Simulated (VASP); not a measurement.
**TaO3: single point with PBE+D3(BJ)**

TaO3, a slab with vacuum:

```
Ta O
1.0
     3.02835    0.00000    0.00000
    -1.51418    2.62263    0.00000
     0.00000    0.00000   19.25258
Ta O
1 3
Cartesian
  0.0000 0.0000 5.1263
  0.0000 1.7484 6.2526
  1.5142 0.8742 4.0000
  2.5236 0.2914 7.3626
```

```yaml
Program: VASP 6.6.1
Task: single point
Functional: PBE
Dispersion: D3(BJ)
Potentials_or_basis: VASP PAW PBE potentials, release 64 (Ta_pv, O)
Cutoff: 520 eV
k_mesh: 9 × 9 × 1
Occupations: gaussian, width 0.1 eV
Spin: collinear spin
Starting_moments: "[0.0, 0.0, 0.0, 2.0] μB"
```

The largest force is 4.240 eV/Å. The band gap on the k mesh is zero (filled and empty bands overlap). The net moment is 1.00 μB per cell and the site moments are Ta -0.18; O +0.10, -0.01, +0.94 μB. The valence electrons inside the program's atomic spheres are Ta 8.85; O 4.98, 5.04, 4.70 and the dispersion energy per atom is -0.140 eV.

Forces on the atoms (eV/Å):
```
Ta   0.519 -0.300  3.485
O   -1.297  0.749 -3.967
O   -0.369  0.213  0.097
O    1.148 -0.663  0.384
```

Levels at points of the mesh, in eV from the Fermi level:
Spin up:
| k point | band 13 | band 14 | band 15 | band 16 | band 17 | band 18 |
| --- | --- | --- | --- | --- | --- | --- |
| (0.00, 0.00, 0.00) | -2.58 | -1.36 | -1.32 | 0.60 | 0.67 | 2.28 |
Spin down:
```tsv
k point	band 12	band 13	band 14	band 15	band 16	band 17
(0.00, 0.00, 0.00)	-4.07	-1.73	-0.32	-0.19	0.76	1.74
```

Run time: 9.3 min on 1 thread of Oxide Virtual Turin-like Processor, on a shared host, peak memory 0.39 GiB.

Caveat: spin-orbit coupling is left out, which moves the levels of the heavy elements.
